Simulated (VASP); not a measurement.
## C: single point with PBEsol

C:

```
CELL_PARAMETERS angstrom
1.14325 0.66006 10.54390
-1.14325 0.66006 10.54390
0.00000 -1.32011 10.54390
ATOMIC_POSITIONS crystal
C 0.05391 0.05391 0.05391
C 0.94609 0.94609 0.94609
C 0.27942 0.27942 0.27942
C 0.72058 0.72058 0.72058
```

```yaml
Program: VASP 6.6.1
Task: single point
Functional: PBEsol
Potentials_or_basis: VASP PAW PBE potentials, release 64 (C)
Cutoff: 800 eV
k_mesh: 18 × 18 × 18
Occupations: gaussian, width 0.15 eV
Spin: no spin polarisation
```

* Pressure: 53.3 GPa
* Largest force: 0.010 eV/Å
* Band gap on the k mesh: zero (filled and empty bands touch)

Forces in eV/Å, atoms in the order of the input:
```
C    0.000  0.000  0.009
C    0.000  0.000 -0.009
C    0.000  0.000 -0.010
C    0.000  0.000  0.010
```

Stress tensor (GPa, compression positive):
```
79.87  0.00  0.00
 0.00 79.87  0.00
 0.00  0.00  0.04
```

Levels at points of the mesh, in eV from the Fermi level:
```tsv
k point	band 5	band 6	band 7	band 8	band 9	band 10	band 11	band 12
(0.00, 0.00, 0.00)	-2.82	-2.82	-2.82	-2.82	2.37	4.77	5.37	9.90
(0.50, 0.00, 0.00)	-7.01	-6.99	-3.00	-2.70	1.55	1.92	9.66	9.83
(0.50, 0.50, 0.00)	-7.01	-6.99	-3.00	-2.70	1.55	1.92	9.66	9.83
(0.50, 0.50, 0.50)	-2.82	-2.82	-2.82	-2.82	2.81	3.40	7.09	9.25
```

Run time: 34 min on 8 MPI ranks on Intel(R) Xeon(R) 6975P-C (Granite Rapids) (shared host), peak memory 2 GiB a rank.

Caveat: the stress differs along the axes, from 0 to 80 GPa; this functional lacks dispersion, which binds layers or chains, so the pressure and a relaxed spacing across them are unreliable; the PAW data sets were made with another functional, which shifts forces and pressure a little.
